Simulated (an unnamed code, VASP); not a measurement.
# One calculation of Ge2TeS, two programs

INCAR

```
SYSTEM = Ge2TeS
ALGO = Normal
EDIFF = 1E-6
ENCUT = 520
GGA = PE
ISIF = 2
ISMEAR = 0
LASPH = .True.
LCHARG = .False.
LREAL = .False.
LWAVE = .False.
NBANDS = 28
NELM = 60
PREC = Accurate
SIGMA = 0.01
```

KPOINTS

```
k-points
0
Gamma
  6 6 6
  0 0 0
```

File POSCAR:

```
Ge2TeS
1.0
    2.0285185674      1.1711657410      6.5871478301
   -2.0285185674      1.1711657410      6.5871478301
    0.0000000000     -2.3423314819      6.5871478301
S Te Ge
1 1 2
Direct
    1.0000000000      0.0000000000      0.0000000000
    0.5000000000      0.5000000000      0.5000000000
    0.2589064964      0.2589064964      0.2589064964
    0.7410935036      0.7410935036      0.7410935036
```

Input for the unnamed code:

```yaml
crystal:
  lattice:
    - [2.0285185674, 1.171165741, 6.5871478301]
    - [-2.0285185674, 1.171165741, 6.5871478301]
    - [0.0, -2.3423314819, 6.5871478301]
  atoms:
    - { symbol: S, position: [1.0, 0.0, 0.0] }
    - { symbol: Te, position: [0.5, 0.5, 0.5] }
    - { symbol: Ge, position: [0.2589064964, 0.2589064964, 0.2589064964] }
    - { symbol: Ge, position: [0.7410935036, 0.7410935036, 0.7410935036] }
kpoints:
  mp_grid: { grid: [6, 6, 6] }
hamiltonian:
  xc: pbe
scf:
  occupations: { method: fixed }
  n_extra_bands: 5
output:
  forces: true
  stress: true
  eigenvalues: true
```

Alike in both runs: task single point; functional PBE; k mesh 6 × 6 × 6; no spin polarisation.

```csv
,VASP,unnamed code
version,VASP 6.6.1,unnamed code
potentials or method,"VASP PAW PBE potentials, release 64 (S, Te, Ge_d)","plane waves, PAW"
plane-wave cutoff (eV),520,420
occupations,"gaussian, width 0.01 eV",fixed
valence electrons in the cell,40,50
```

The unnamed code gave:

- gap on the k mesh at the Fermi level (eV): 0.26
- pressure (GPa): 0.1
- rms of the force components (eV/Å): 0.003

Estimate VASP's values.

gap on the k mesh at the Fermi level (eV): 0.26; pressure (GPa): 0.0; rms of the force components (eV/Å): 0.004.

Atom by atom the forces differ by 0.001 eV/Å (rms over components). VASP's potentials hold 40 valence electrons a cell and the unnamed code's 50, so a difference there can come from the potentials and not from the codes.

Spin-orbit coupling is off throughout.

Cost of the runs:

- unnamed code: 2.6 s of wall time on 2 threads of an Arm Neoverse V1, started by `dft run input.yaml --threads 2 --pin off --max-ram 2764MiB --backend cpu --events-out ev --progress --plain --runs-dir out`.

Each run was timed once on a host shared with other jobs, which can slow it. A time includes anything else that the run computed. The unnamed code was a development build. These times show the scale of the cost.
